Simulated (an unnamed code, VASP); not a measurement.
# Two plane-wave programs on ZnS

The input POSCAR:

```
ZnS
1.0
    0.0000000000      2.7046500000      2.7046500000
    2.7046500000      0.0000000000      2.7046500000
    2.7046500000      2.7046500000      0.0000000000
Zn S
1 1
Direct
   -0.0415950308     -0.0415950308      0.0415950308
    0.7500000000      0.7500000000      0.7500000000
```

The input INCAR.step1:

```
  PREC = Accurate
  ENCUT = 520
  ISMEAR = 0
  SIGMA = 0.05
  LREAL = False
  LASPH = True
  NELM = 100
  NBANDS = 16
  GGA = PE
  ALGO = Normal
  EDIFF = 1E-4
  LWAVE = True
  LCHARG = False
```

Contents of INCAR.step2:

```
  PREC = Accurate
  ENCUT = 520
  EDIFF = 1E-6
  ISMEAR = 0
  SIGMA = 0.05
  LREAL = False
  LASPH = True
  NELM = 100
  ALGO = Normal
  ISIF = 2
  LWAVE = False
  LCHARG = True
  METAGGA = R2SCAN
  LMIXTAU = True
  LELF = True
  LVHAR = True
  NBANDS = 16
  ISTART = 1
```

KPOINTS

```
regular mesh
0
Gamma
  8 8 8
```

Input for the unnamed code:

```yaml
crystal:
  lattice:
    - [0.0, 2.70465, 2.70465]
    - [2.70465, 0.0, 2.70465]
    - [2.70465, 2.70465, 0.0]
  atoms:
    - { symbol: Zn, position: [-0.0415950308, -0.0415950308, 0.0415950308] }
    - { symbol: S, position: [0.75, 0.75, 0.75] }
basis:
  ecutwfc: 500
kpoints:
  mp_grid: { grid: [8, 8, 8] }
hamiltonian:
  xc: r2scan
scf:
  occupations: { method: gaussian, width: 0.05 }
output:
  forces: true
  stress: true
  eigenvalues: true
```

Alike in both runs: task single point; functional r2SCAN; k mesh 8 × 8 × 8; occupations gaussian, width 0.05 eV; no spin polarisation.

|  | VASP | unnamed code |
| --- | --- | --- |
| version | VASP 6.6.1 | unnamed code |
| potentials or method | VASP PAW PBE potentials, release 64 (Zn, S) | scalar-relativistic, plane waves, PAW |
| plane-wave cutoff (eV) | 520 | 500 |
| valence electrons in the cell | 18 | 18 |

|  | VASP | unnamed code | unnamed code less VASP |
| --- | --- | --- | --- |
| gap on the k mesh at the Fermi level (eV) | 2.59 | 2.58 | -0.009 |
| least direct gap on the mesh (eV) | 2.59 | 2.58 | -0.009 |
| pressure (GPa) | 0.8 | 0.8 | -0.02 |
| traceless stress, the component that is largest in VASP (GPa) | 4.99 | 4.99 | 0.000 |
| rms of the force components (eV/Å) | 0.720 | 0.715 | -0.0051 |

VASP's potentials were made for PBE, not for r2SCAN. Atom by atom the forces differ by 0.005 eV/Å (rms over components).

Run times:

|  | unnamed code | VASP |
| --- | --- | --- |
| wall time | 13 s | not given |
| run on | 1 thread | 1 core |
| processor | Arm Neoverse V1 | Intel Xeon 8259CL |
| launch command | `dft run input.yaml --threads 1 --pin off --max-ram 2560MiB --backend cpu --events-out ev --progress --plain --runs-dir out` | `mpirun -np 1 vasp_std > vasp.out` |

Each time is that of a single run on a shared host, so it is rough. A time includes anything else that the run computed. The unnamed code was a development build.
